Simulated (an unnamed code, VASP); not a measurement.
## One calculation of V2O3, two programs

The input INCAR:

```
PREC = Accurate ; ENCUT = 600
EDIFF = 1E-6 ; ISMEAR = -1
SIGMA = 0.05 ; LREAL = F
LASPH = T ; NELM = 200
ALGO = Normal ; ISIF = 2
LWAVE = F ; LCHARG = T
ISPIN = 2 ; MAGMOM = 2 -2 -2 2 0 0 0 0 0 0
LORBIT = 11 ; LMAXMIX = 4
GGA = PE ; LELF = T
LVHAR = T ; NBANDS = 59
GGA_COMPAT = F
```

The input KPOINTS:

```
Automatic mesh
0
Gamma
  4 4 4
```

Contents of POSCAR:

```
V2O3
1.0
    2.4660998900      1.4238034400      4.6636700000
   -2.4660998900      1.4238034400      4.6636700000
    0.0000000000     -2.8476068700      4.6636700000
V O
4 6
Direct
    0.3454000000      0.3454000000      0.3454000000
    0.1546000000      0.1546000000      0.1546000000
    0.6546000000      0.6546000000      0.6546000000
    0.8454000000      0.8454000000      0.8454000000
    0.5618000000      0.9382000000      0.2500000000
    0.2500000000      0.5618000000      0.9382000000
    0.9382000000      0.2500000000      0.5618000000
    0.4382000000      0.0618000000      0.7500000000
    0.7500000000      0.4382000000      0.0618000000
    0.0618000000      0.7500000000      0.4382000000
```

Input for the unnamed code:

```yaml
crystal:
  lattice:
    - [2.46609989, 1.42380344, 4.66367]
    - [-2.46609989, 1.42380344, 4.66367]
    - [0.0, -2.84760687, 4.66367]
  atoms:
    - { symbol: V, position: [0.3454, 0.3454, 0.3454], spin: 2.0 }
    - { symbol: V, position: [0.1546, 0.1546, 0.1546], spin: -2.0 }
    - { symbol: V, position: [0.6546, 0.6546, 0.6546], spin: -2.0 }
    - { symbol: V, position: [0.8454, 0.8454, 0.8454], spin: 2.0 }
    - { symbol: O, position: [0.5618, 0.9382, 0.25] }
    - { symbol: O, position: [0.25, 0.5618, 0.9382] }
    - { symbol: O, position: [0.9382, 0.25, 0.5618] }
    - { symbol: O, position: [0.4382, 0.0618, 0.75] }
    - { symbol: O, position: [0.75, 0.4382, 0.0618] }
    - { symbol: O, position: [0.0618, 0.75, 0.4382] }
magnetization:
  spin_polarized: true
hamiltonian:
  xc: pbe
  pseudopotentials: { kind: paw }
basis:
  ecutwfc: 420
kpoints:
  mp_grid: { grid: [4, 4, 4] }
scf:
  occupations: { method: fermi_dirac, width: 0.05 }
  lower_state_search: "off"
output:
  forces: true
  stress: true
```

Alike in both runs: task single point; functional PBE; k mesh 4 × 4 × 4; occupations fermi-dirac, width 0.05 eV; collinear spin.

```csv
,VASP,unnamed code
version,VASP 6.6.1,unnamed code
potentials or method,"VASP PAW PBE potentials, release 64 (V_sv, O)","PAW, plane waves, scalar-relativistic"
plane-wave cutoff (eV),600,420
valence electrons in the cell,88,88
```

The unnamed code gave:

| Item | Value |
| --- | --- |
| pressure (GPa) | 2.5 |
| traceless stress, the component that is largest in VASP (GPa) | 0.76 |
| rms of the force components (eV/Å) | 0.156 |
| net moment per atom (μB) | 0.00 |
| size of the moment on the site where the two differ most (μB) | 1.13 |

Task: What did VASP give for the same quantities?

Result: Pressure (GPa): 3.1; traceless stress, the component that is largest in VASP (GPa): 0.77; rms of the force components (eV/Å): 0.157; net moment per atom (μB): 0.00; size of the moment on the site where the two differ most (μB): 1.40.

Site moments also hang on the region over which each program counts them. Atom by atom the forces differ by 0.005 eV/Å (rms over components). With one functional, cell and mesh, what is left measures potentials, basis and numerics.

The k mesh is coarse, so the values compare programs but aren't converged.

Run times:

|  | unnamed code | VASP |
| --- | --- | --- |
| wall time | 11 s | not given |
| run on | 2 threads | 1 core |
| processor | Arm Neoverse V2 | Intel Xeon Platinum 8259CL (Skylake/Cascade Lake) |
| launch command | `dft run input.yaml --threads 2 --pin off --max-ram 5120MiB --backend cpu --events-out ev --progress --plain --runs-dir out` | `mpirun -np 1 vasp_std > vasp.out` |

Each run was timed once on a shared host, so it is rough. A time includes anything else that the run computed. The unnamed code was a development build. These times show the scale of the cost.
